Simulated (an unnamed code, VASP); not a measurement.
GaN in VASP and in the unnamed code

Contents of POSCAR:

```
GaN
1.0
    0.0000000000      2.2489367676      2.2489367676
    2.2489367676      0.0000000000      2.2489367676
    2.2489367676      2.2489367676      0.0000000000
Ga N
1 1
Direct
    0.0000000000      0.0000000000      0.0000000000
    0.7500000000      0.7500000000      0.7500000000
```

The input INCAR.step1:

```
SYSTEM = GaN
PREC     = Accurate       ! precision mode
ENCUT    = 1460           ! plane-wave cutoff, eV
ISMEAR   = 0              ! smearing method
SIGMA    = 0.05           ! smearing width, eV
LREAL    = .FALSE.        ! projectors in reciprocal space
LASPH    = .TRUE.         ! aspherical terms in the spheres
NELM     = 120            ! most SCF steps
NBANDS   = 16             ! bands
GGA      = PE             ! functional
ALGO     = Normal         ! electronic algorithm
EDIFF    = 1E-5           ! SCF threshold, eV
LWAVE    = .TRUE.         ! write WAVECAR
LCHARG   = .FALSE.        ! write CHGCAR
GGA_COMPAT= .FALSE.
```

Contents of INCAR.step2:

```
SYSTEM = GaN
PREC     = Accurate       ! precision mode
ENCUT    = 1460           ! plane-wave cutoff, eV
EDIFF    = 1E-6           ! SCF threshold, eV
ISMEAR   = 0              ! smearing method
SIGMA    = 0.05           ! smearing width, eV
LREAL    = .FALSE.        ! projectors in reciprocal space
LASPH    = .TRUE.         ! aspherical terms in the spheres
NELM     = 120            ! most SCF steps
ALGO     = Normal         ! electronic algorithm
ISIF     = 2              ! what is computed and relaxed
LWAVE    = .FALSE.        ! write WAVECAR
LCHARG   = .FALSE.        ! write CHGCAR
METAGGA  = R2SCAN         ! meta-GGA
LMIXTAU  = .TRUE.       
NBANDS   = 16             ! bands
ISTART   = 1            
GGA_COMPAT= .FALSE.
```

File KPOINTS:

```
Automatic mesh
0
G
  8 8 8
  0 0 0
```

Input for the unnamed code:

```yaml
crystal:
  lattice:
    - [0.0, 2.2489367676, 2.2489367676]
    - [2.2489367676, 0.0, 2.2489367676]
    - [2.2489367676, 2.2489367676, 0.0]
  atoms:
    - { symbol: Ga, position: [0.0, 0.0, 0.0] }
    - { symbol: "N", position: [0.75, 0.75, 0.75] }
basis:
  ecutwfc: 500
kpoints:
  mp_grid: { grid: [8, 8, 8] }
hamiltonian:
  xc: r2scan
scf:
  occupations: { method: gaussian, width: 0.05 }
output:
  forces: true
  stress: true
  eigenvalues: true
  write_density: true
  write_potential: true
  elf: true
  volumetric_format: npy
```

Alike in both runs: task single point; functional r2SCAN; k mesh 8 × 8 × 8; occupations gaussian, width 0.05 eV; no spin polarisation.

|  | VASP | unnamed code |
| --- | --- | --- |
| version | VASP 6.6.1 | unnamed code |
| potentials or method | VASP PAW PBE potentials, release 64 (Ga_d, N_h) | scalar-relativistic, plane waves, PAW |
| plane-wave cutoff (eV) | 1460 | 500 |
| valence electrons in the cell | 18 | 18 |

|  | VASP | unnamed code | unnamed code less VASP |
| --- | --- | --- | --- |
| gap on the k mesh at the Fermi level (eV) | 2.16 | 2.17 | +0.009 |
| least direct gap on the mesh (eV) | 2.16 | 2.17 | +0.009 |
| pressure (GPa) | 1.1 | 0.0 | -1.12 |

VASP's potentials were made for PBE, not for r2SCAN. The functional is the same, so the differences come from potentials, cutoffs and numerics.

Time and hardware:

|  | VASP | unnamed code |
| --- | --- | --- |
| wall time | not given | 2.7 s |
| run on | 1 core | 1 thread |
| processor | Intel Xeon 6975P-C (Granite Rapids) | Intel Xeon Platinum 8488C (Sapphire Rapids) |
| launch command | `mpirun -np 1 vasp_std > vasp.out` | `dft run input.yaml --threads 1 --pin off --max-ram 2560MiB --backend cpu --events-out ev --progress --plain --runs-dir out` |

Each run was timed once on a shared host, so it is rough. A run may also have computed things that aren't shown. The unnamed code was a development build.
